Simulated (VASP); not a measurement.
Input of a VASP 6.6.1 run:

The input POSCAR:

```
MgGeSb2
1.0
    2.2142314637      1.2783871316      7.2968377113
   -2.2142314637      1.2783871316      7.2968377113
    0.0000000000     -2.5567742632      7.2968377113
Mg Ge Sb
1 1 2
Direct
    1.0058516101      0.0058516101      0.0058516101
    0.4932466678      0.4932466678      0.4932466678
    0.3763498917      0.3763498917      0.3763498917
    0.8745518305      0.8745518305      0.8745518305
```

INCAR.step1

```
PREC = Accurate ; ENCUT = 660
ISMEAR = -1 ; SIGMA = 0.02
LREAL = False ; LASPH = True
NELM = 120 ; NBANDS = 21
GGA = PE ; ALGO = Normal
EDIFF = 1E-5 ; LWAVE = True
LCHARG = False ; GGA_COMPAT = False
```

Contents of INCAR.step2:

```
PREC = Accurate ; ENCUT = 660
EDIFF = 1E-6 ; ISMEAR = -1
SIGMA = 0.02 ; LREAL = False
LASPH = True ; NELM = 120
ALGO = Normal ; ISIF = 2
LWAVE = False ; LCHARG = True
METAGGA = R2SCAN ; LMIXTAU = True
LELF = True ; LVHAR = True
NBANDS = 21 ; ISTART = 1
GGA_COMPAT = False
```

Contents of KPOINTS:

```
Automatic mesh
0
Gamma
  6 6 6
```

Potentials or basis: VASP PAW PBE potentials, release 64 (Mg, Ge_d, Sb).

Command:

```sh
$ cat potpaw_PBE.64/Mg/POTCAR potpaw_PBE.64/Ge_d/POTCAR potpaw_PBE.64/Sb/POTCAR > POTCAR
$ cp INCAR.step1 INCAR
$ mpirun -np 1 vasp_std > vasp.out
$ cp INCAR.step2 INCAR
$ mpirun -np 1 vasp_std > vasp.out
```

Task: What does it give for the pressure?

Result: 1.5 GPa.

Task: Predict the band gap on the k mesh.

Result: Zero (bands 13 and 14 overlap by 0.49 eV).

Stress tensor (GPa, compression positive):
```
1.40 0.00 0.00
0.00 1.40 0.00
0.00 0.00 1.57
```

Caveat: semilocal functionals underestimate gaps, and a narrow one can read as zero; the PAW data sets were made with another functional, which shifts forces and pressure a little; spin-orbit coupling is left out, which moves the levels of the heavy elements.

Timing: the r2SCAN single point behind this (4 atoms in its input) took 48 min of wall time on one MPI rank of Intel Xeon 8259CL. The host was shared, so the time is rough.
